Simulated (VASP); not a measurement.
# AlSn (P-6m2) in VASP: single point with PBE+D3(BJ)

Aim: the single point of AlSn with PBE+D3(BJ).

Everything below comes from runs of VASP 6.6.1. Logs are shortened: lines on timing, memory, paths and dates and some standing lists are left out, and cuts for length are marked.

### Step 1. The cell of the first run

The structure is hexagonal, space group P-6m2 (No. 187). The conventional cell has a = 4.172 Å, b = 4.172 Å, c = 3.226 Å, α = 90.00°, β = 90.00°, γ = 120.00°. Within 3.8 Å of Al (site symmetry -6m2) lie 6 Sn at 2.90 Å and 2 Al at 3.23 Å. Sn (site symmetry -6m2) has 6 Al at 2.90 Å and 2 Sn at 3.23 Å within 3.8 Å.

### Step 2. Single point, PBE+D3(BJ)

File INCAR:

```
SYSTEM = AlSn
PREC = Accurate
ENCUT = 500
EDIFF = 1E-6
ISMEAR = -1
SIGMA = 0.05
LREAL = .False.
LASPH = .True.
NELM = 120
ALGO = Normal
ISIF = 2
LWAVE = .False.
LCHARG = .True.
GGA = PE
IVDW = 12
LELF = .True.
LVHAR = .True.
NBANDS = 16
GGA_COMPAT = .False.
```

File KPOINTS:

```
Automatic mesh
0
Gamma
  9 9 10
  0 0 0
```

File POSCAR:

```
AlSn
1.0
    4.1722533723      0.0000000000      0.0000000000
   -2.0861266861      3.6132774114      0.0000000000
    0.0000000000      0.0000000000      3.2263649233
Al Sn
1 1
Direct
    0.0000000000      0.0000000000      0.0000000000
    0.3333333333      0.6666666667      0.5000000000
```

Potentials or basis: VASP PAW PBE potentials, release 64 (Al, Sn_d).

Run with:

```
$ cat potpaw_PBE.64/Al/POTCAR potpaw_PBE.64/Sn_d/POTCAR > POTCAR
$ mpirun -np 1 vasp_std > vasp.out
```

OUTCAR:

```text
SYSTEM = AlSn
   PREC = Accurate
   ENCUT = 500
   EDIFF = 1E-6
   ISMEAR = -1
   LREAL = .False.
   LASPH = .True.
   NELM = 120
   ISIF = 2
   GGA = PE
   IVDW = 12
 IVDW          = 12

 ion  position               nearest neighbor table
   1  0.000  0.000  0.000-   2 2.90   2 2.90   2 2.90   2 2.90   2 2.90   2 2.90
   2  0.333  0.667  0.500-   1 2.90   1 2.90   1 2.90   1 2.90   1 2.90   1 2.90

  LATTYP: Found a hexagonal cell.
 ALAT       =     4.1722533723
 C/A-ratio  =     0.7732907461

  Lattice vectors:

 A1 = (   4.1722533723,   0.0000000000,   0.0000000000)
 A2 = (  -2.0861266861,   3.6132774114,   0.0000000000)
 A3 = (   0.0000000000,   0.0000000000,   3.2263649233)

Analysis of symmetry for initial positions (statically):
=====================================================================
 Subroutine PRICEL returns:
 Original cell was already a primitive cell.

 Routine SETGRP: Setting up the symmetry group for a
 hexagonal supercell.

 Subroutine GETGRP returns: Found 12 space group operations
 (whereof 12 operations were pure point group operations)
 out of a pool of 24 trial point group operations.

The static configuration has the point symmetry D_3h.

Analysis of symmetry for dynamics (positions and initial velocities):
=====================================================================
 Subroutine PRICEL returns:
 Original cell was already a primitive cell.

 Routine SETGRP: Setting up the symmetry group for a
 hexagonal supercell.

 Subroutine GETGRP returns: Found 12 space group operations
 (whereof 12 operations were pure point group operations)
 out of a pool of 24 trial point group operations.

The dynamic configuration has the point symmetry D_3h.

 Subroutine INISYM returns: Found 12 space group operations
 (whereof 12 operations are pure point group operations),
 and found     1 'primitive' translations

----------------------------------------------------------------------------------------

                                     Primitive cell

  volume of cell :      48.6391

  direct lattice vectors                    reciprocal lattice vectors
     4.172253372  0.000000000  0.000000000     0.239678637  0.138378525  0.000000000
    -2.086126686  3.613277411  0.000000000     0.000000000  0.276757051  0.000000000
     0.000000000  0.000000000  3.226364923     0.000000000  0.000000000  0.309946340

  length of vectors
     4.172253372  4.172253372  3.226364923     0.276757051  0.276757051  0.309946340

  position of ions in fractional coordinates (direct lattice)
     0.000000000  0.000000000  0.000000000
     0.333333333  0.666666667  0.500000000

  ion indices of the primitive-cell ions
   primitive index   ion index
                 1           1
                 2           2

----------------------------------------------------------------------------------------

 KPOINTS: Automatic mesh

Automatic generation of k-mesh.
 Grid dimensions read from file:
 generate k-points for:    9    9   10

 Generating k-lattice:

  Cartesian coordinates                     Fractional coordinates (reciprocal lattice)
     0.026630960  0.015375392  0.000000000     0.111111111  0.000000000  0.000000000
     0.000000000  0.030750783  0.000000000     0.000000000  0.111111111  0.000000000
     0.000000000  0.000000000  0.030994634     0.000000000  0.000000000  0.100000000

  Length of vectors
     0.030750783  0.030750783  0.030994634

  Shift w.r.t. Gamma in fractional coordinates (k-lattice)
     0.000000000  0.000000000  0.000000000

 Subroutine IBZKPT returns following result:
 ===========================================

 Found     72 irreducible k-points:

 Following reciprocal coordinates:
            Coordinates               Weight
  0.000000  0.000000  0.000000      1.000000
  0.111111  0.000000  0.000000      6.000000
  0.222222  0.000000  0.000000      6.000000
  0.333333  0.000000  0.000000      6.000000
  0.444444  0.000000  0.000000      6.000000
  0.111111  0.111111  0.000000      6.000000
[... 16 lines left out ...]
  0.333333  0.222222  0.100000     24.000000
  0.333333  0.333333  0.100000      4.000000
 [... further k-points ...]
   k-points           NKPTS =     72   k-points in BZ     NKDIM =     72   number of bands    NBANDS=     16
   number of dos      NEDOS =    301   number of ions     NIONS =      2
   total plane-waves  NPLWV =  21600
   dimension x,y,z NGX =    30 NGY =   30 NGZ =   24
   dimension x,y,z NGXF=    60 NGYF=   60 NGZF=   48
   ions per type =               1   1
   NGX,Y,Z   is equivalent  to a cutoff of  11.95, 11.95, 12.37 a.u.
   NGXF,Y,Z  is equivalent  to a cutoff of  23.91, 23.91, 24.73 a.u.
 SYSTEM =  AlSn
   PREC   = accura    normal or accurate (medium, high low for compatibility)
   ISTART =      0    job   : 0-new  1-cont  2-samecut
   ICHARG =      2    charge: 1-file 2-atom 10-const
   ISPIN  =      1    spin polarized calculation?
   LNONCOLLINEAR =      F non collinear calculations
   LSORBIT =      F    spin-orbit coupling
   LASPH  =      T    aspherical Exc in radial PAW
   ENCUT  =  500.0 eV  36.75 Ry    6.06 a.u.   7.61  7.61  5.88*2*pi/ulx,y,z
   NELM   =    120;   NELMIN=  2; NELMDL= -5     # of ELM steps
   EDIFF  = 0.1E-05   stopping-criterion for ELM
   LREAL  =      F    real-space projection
[... 7 lines left out ...]
   TEBEG  =    0.0;   TEEND  =   0.0 temperature during run
   PSTRESS=    0.0 pullay stress
   NELECT =      17.0000    total number of electrons
   NUPDOWN=      -1.0000    fix difference up-down
   EMIN   =  10.00;   EMAX   =-10.00  energy-range for DOS
   EFERMI =   0.00;   METHOD = LEGACY
   ISMEAR =    -1;   SIGMA  =   0.05  broadening in eV -4-tet -1-fermi 0-gaus
   EFERMI_NEDOS =   21; number of points for ismear=-14 and -15
   IALGO  =     38    algorithm
   IMIX   =      4    mixing-type and parameters
     AMIX     =   0.40;   BMIX     =  1.00
     AMIX_MAG =   1.60;   BMIX_MAG =  1.00
  volume/ion in A,a.u.               =      24.32       164.12
  Fermi-wavevector in a.u.,A,eV,Ry     =   1.153177  2.179189 18.093262  1.329817
  Thomas-Fermi vector in A             =   2.289823
   LORBIT       =      0    0 simple, 1 ext, 2 COOP (PROOUT), +10 PAW based schemes
   GGA     = PE    functional components
   LHFCALC =     F    Hartree Fock is set to
   AEXX    =    0.0000 exact exchange contribution
   IVDW    =    12    specifies the selected vdW correction
   LEPSILON=     F    determine dielectric tensor
   LRPA    =     F    only Hartree local field effects (RPA)
 non-spin polarized calculation
  energy-cutoff  :      500.00
  volume of cell :       48.64
 maximum number of plane-waves:      1260
   NGX = 15   NGY = 15   NGZ = 11

 number of electron      17.0000016 magnetization

 Free energy of the ion-electron system (eV)
  ---------------------------------------------------
  ext. energy  EPLUGINS =         0.00000000
  ---------------------------------------------------
  free energy    TOTEN  =        -7.20197166 eV

  energy without entropy =       -7.19683747  energy(sigma->0) =       -7.19940457

 E-fermi :   6.8279     XC(G=0):  -9.7106

 val. band max:        6.7888740609   @ k =   0.1111   0.1111   0.3000
 cond. band min:       6.8759107421   @ k =   0.3333   0.0000   0.2000
 fundamental gap:      0.0870366812
 Fermi energy:         6.8279332300

 k-point     1 :       0.0000    0.0000    0.0000
  band No.  band energies     occupation
      1     -14.6202      2.00000
      2     -14.4731      2.00000
      3     -14.4731      2.00000
      4     -14.4571      2.00000
      5     -14.4571      2.00000
      6      -3.9056      2.00000
[... 8 lines left out ...]
     15      19.0085      0.00000
     16      19.9880      0.00000

 k-point     2 :       0.1111    0.0000    0.0000
  band No.  band energies     occupation
      1     -14.6192      2.00000
      2     -14.4734      2.00000
      3     -14.4705      2.00000
      4     -14.4578      2.00000
      5     -14.4573      2.00000
      6      -3.7755      2.00000
[... 8 lines left out ...]
     15      17.8692      0.00000
     16      19.8856      0.00000

 k-point     3 :       0.2222    0.0000    0.0000
  band No.  band energies     occupation
      1     -14.6166      2.00000
      2     -14.4742      2.00000
      3     -14.4641      2.00000
      4     -14.4598      2.00000
      5     -14.4578      2.00000
      6      -3.3929      2.00000
[... 8 lines left out ...]
     15      16.3625      0.00000
     16      18.8307      0.00000

 k-point     4 :       0.3333    0.0000    0.0000
  band No.  band energies     occupation
      1     -14.6138      2.00000
      2     -14.4751      2.00000
      3     -14.4620      2.00000
      4     -14.4584      2.00000
      5     -14.4568      2.00000
      6      -2.7970      2.00000
[... 8 lines left out ...]
     15      16.8112      0.00000
     16      18.9791      0.00000

 k-point     5 :       0.4444    0.0000    0.0000
  band No.  band energies     occupation
      1     -14.6120      2.00000
      2     -14.4757      2.00000
      3     -14.4634      2.00000
      4     -14.4588      2.00000
      5     -14.4520      2.00000
      6      -2.1679      2.00000
[... 8 lines left out ...]
     15      16.5108      0.00000
     16      17.8671      0.00000

 k-point     6 :       0.1111    0.1111    0.0000
  band No.  band energies     occupation
      1     -14.6174      2.00000
      2     -14.4737      2.00000
      3     -14.4664      2.00000
      4     -14.4591      2.00000
      5     -14.4577      2.00000
      6      -3.5188      2.00000
[... 8 lines left out ...]
     15      16.7873      0.00000
     16      19.2555      0.00000
[... 267 lines left out ...]
 k-point    21 :       0.4444    0.1111    0.1000
  band No.  band energies     occupation
      1     -14.5901      2.00000
      2     -14.4740      2.00000
      3     -14.4709      2.00000
      4     -14.4674      2.00000
      5     -14.4519      2.00000
      6      -1.8177      2.00000
[... 8 lines left out ...]
     15      16.3633      0.00000
     16      17.6543      0.00000

 k-point    22 :       0.2222    0.2222    0.1000
  band No.  band energies     occupation
      1     -14.5910      2.00000
      2     -14.4723      2.00000
      3     -14.4695      2.00000
      4     -14.4674      2.00000
      5     -14.4564      2.00000
      6      -2.3124      2.00000
[... 8 lines left out ...]
     15      17.0089      0.00000
     16      17.5944      0.00000

 k-point    23 :       0.3333    0.2222    0.1000
  band No.  band energies     occupation
      1     -14.5895      2.00000
      2     -14.4722      2.00000
      3     -14.4692      2.00000
      4     -14.4673      2.00000
      5     -14.4555      2.00000
      6      -1.7314      2.00000
[... 8 lines left out ...]
     15      16.4704      0.00000
     16      17.9578      0.00000

 k-point    24 :       0.3333    0.3333    0.1000
  band No.  band energies     occupation
      1     -14.5888      2.00000
      2     -14.4715      2.00000
      3     -14.4698      2.00000
      4     -14.4643      2.00000
      5     -14.4582      2.00000
      6      -1.4660      2.00000
[... 8 lines left out ...]
     15      16.6907      0.00000
     16      17.9250      0.00000

 [... further k-points ...]

------------------------ aborting loop because EDIFF is reached ----------------------------------------

 Edisp (eV)   -0.64104

 E8    (eV) :    -0.2997

  FORCE on cell =-STRESS in cart. coord.  units (eV):
  Direction    XX          YY          ZZ          XY          YZ          ZX
  --------------------------------------------------------------------------------------
  -------------------------------------------------------------------------------------
  Total      -0.07876    -0.07876    -0.07878    -0.00000     0.00000     0.00000
  in kB      -2.59447    -2.59447    -2.59488    -0.00000     0.00000     0.00000
  external pressure =       -2.59 kB  Pullay stress =        0.00 kB

 VOLUME and BASIS-vectors are now :
 -----------------------------------------------------------------------------
  energy-cutoff  :      500.00
  volume of cell :       48.64
      direct lattice vectors                 reciprocal lattice vectors
     4.172253372  0.000000000  0.000000000     0.239678637  0.138378525  0.000000000
    -2.086126686  3.613277411  0.000000000     0.000000000  0.276757051  0.000000000
     0.000000000  0.000000000  3.226364923     0.000000000  0.000000000  0.309946340

 POSITION                                       TOTAL-FORCE (eV/Angst)
 -----------------------------------------------------------------------------------
      0.00000      0.00000      0.00000        -0.000000      0.000000      0.000000
     -0.00000      2.40885      1.61318         0.000000     -0.000000      0.000000
 -----------------------------------------------------------------------------------
    total drift:                                0.000000     -0.000000     -0.000000

  FREE ENERGIE OF THE ION-ELECTRON SYSTEM (eV)
  ---------------------------------------------------
  free  energy   TOTEN  =        -7.8430141261 eV

  energy  without entropy=       -7.8378799425  energy(sigma->0) =       -7.84044703
```

It took 32 s on 1 thread of Intel Xeon 8481C, shared host; peak memory 0.2 GiB.

What came out:

```yaml
Free_energy: -7.8430 eV
Pressure: -0.3 GPa
Band_gap_on_the_k_mesh: zero (an odd number of electrons rules out a gap without spin polarisation)
Dispersion_energy_per_atom: -0.321 eV
```

Levels at points of the mesh, in eV from the Fermi level:
```tsv
k point	band 5	band 6	band 7	band 8	band 9	band 10	band 11	band 12
(0.00, 0.00, 0.00)	-21.29	-10.73	-0.39	-0.39	0.70	2.98	3.03	3.03
(0.00, 0.00, 0.50)	-21.23	-7.47	-6.35	2.76	2.76	3.60	3.60	3.84
```

Caveat: three body term missing; spin-orbit coupling is left out, which moves the levels of the heavy elements.

The gap in the log of VASP goes by the Fermi energy; the results here count the filled bands.